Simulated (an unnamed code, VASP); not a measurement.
**One calculation of CaO, two programs**

```
CELL_PARAMETERS angstrom
0.00000 2.35388 2.35388
2.35388 0.00000 2.35388
2.35388 2.35388 0.00000
ATOMIC_POSITIONS crystal
Ca 0.00000 0.00000 0.00000
O 0.50000 0.50000 0.50000
```

Alike in both runs: functional LDA; k mesh 8 × 8 × 8; occupations gaussian, width 0.1 eV; no spin polarisation.

The unnamed code relaxed the structure, and its values are those at the end. VASP's run is a single point on that final structure, the one shown.

|  | VASP | unnamed code |
| --- | --- | --- |
| version | VASP 6.6.1 | unnamed code |
| potentials or method | VASP PAW LDA potentials, release 64 (Ca_sv, O_h), cutoff 910 eV | scalar-relativistic, plane waves, PAW |
| valence electrons in the cell | 16 | 16 |

```csv
,VASP,unnamed code,unnamed code less VASP
gap on the k mesh at the Fermi level (eV),3.42,3.45,+0.026
least direct gap on the mesh (eV),3.78,3.81,+0.027
```

LDA's correlation is that of Perdew and Zunger in VASP and of Perdew and Wang (1992) in the unnamed code.

Noted on VASP's run: the cutoff is short for stress, so the pressure is rough.

Run times:

|  | unnamed code | VASP |
| --- | --- | --- |
| wall time | 1.6 s | not given |
| run on | 2 threads | 1 core |
| processor | Intel Xeon 6975P-C (Granite Rapids) | Intel Xeon 6975P-C (Granite Rapids) |
| launch command | `dft run input.yaml --threads 2 --pin off --max-ram 6144MiB --backend cpu --events-out ev --progress --plain --runs-dir out` | `mpirun -np 1 vasp_std > vasp.out` |

Each time is that of a single run on a host shared with other jobs, which can slow it. The unnamed code's time covers its whole relaxation, of 5 steps. The unnamed code was a development build. These times show the scale of the cost.
